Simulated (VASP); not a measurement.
## NiO3: single point with PBE

Crystal: NiO3.

```
CELL_PARAMETERS angstrom
-0.02273 3.25224 3.13605
3.13153 0.03927 3.07405
3.31729 3.37600 -0.14648
ATOMIC_POSITIONS crystal
Ni 0.59204 0.41669 0.75536
O 0.24265 0.39090 0.81562
O 0.77191 0.61990 0.37929
O 0.59167 0.39432 0.08469
```

```json
{"Program": "VASP 6.6.1", "Task": "single point", "Functional": "PBE", "Potentials or basis": "VASP PAW PBE potentials, release 64 (Ni, O)", "Cutoff": "600 eV", "k mesh": "2 × 2 × 2, shifted", "Occupations": "fermi-dirac, width 0.15 eV", "Spin": "no spin polarisation"}
```

| Quantity | Value |
| --- | --- |
| Pressure | 18.7 GPa |
| Largest force | 5.870 eV/Å |

Forces on the atoms (eV/Å):
```
Ni  -1.623  0.024  1.275
O   -0.083 -3.557 -4.669
O   -1.505 -0.887  3.347
O    3.211  4.419  0.047
```

Stress tensor (GPa, compression positive):
```
10.44 11.76 -5.39
11.76 22.61  7.40
-5.39  7.40 23.06
```

Levels at points of the mesh, in eV from the Fermi level:
```
           k point  band 10  band 11  band 12  band 13  band 14  band 15  band 16  band 17  band 18  band 19
(0.25, 0.25, 0.25)    -2.64    -2.25    -1.30    -1.13    -0.21    -0.03     1.28     1.89     6.71    10.24
```

Run time: 26 s on 1 thread of AMD EPYC 7R43 64-Core Processor (Zen 3), with other jobs on the host, peak memory 0.17 GiB.

Caveat: the k points lie up to 0.87 Å⁻¹ apart; the run has no spin polarisation; semilocal functionals often make such compounds metallic where correlation or magnetic order opens a gap, which also shifts bond lengths; forces of over 1 eV/Å act on the atoms, so gaps and moduli don't describe the material at rest. Spin polarisation is off, so any magnetic state and its effect on volume and gap are missing.
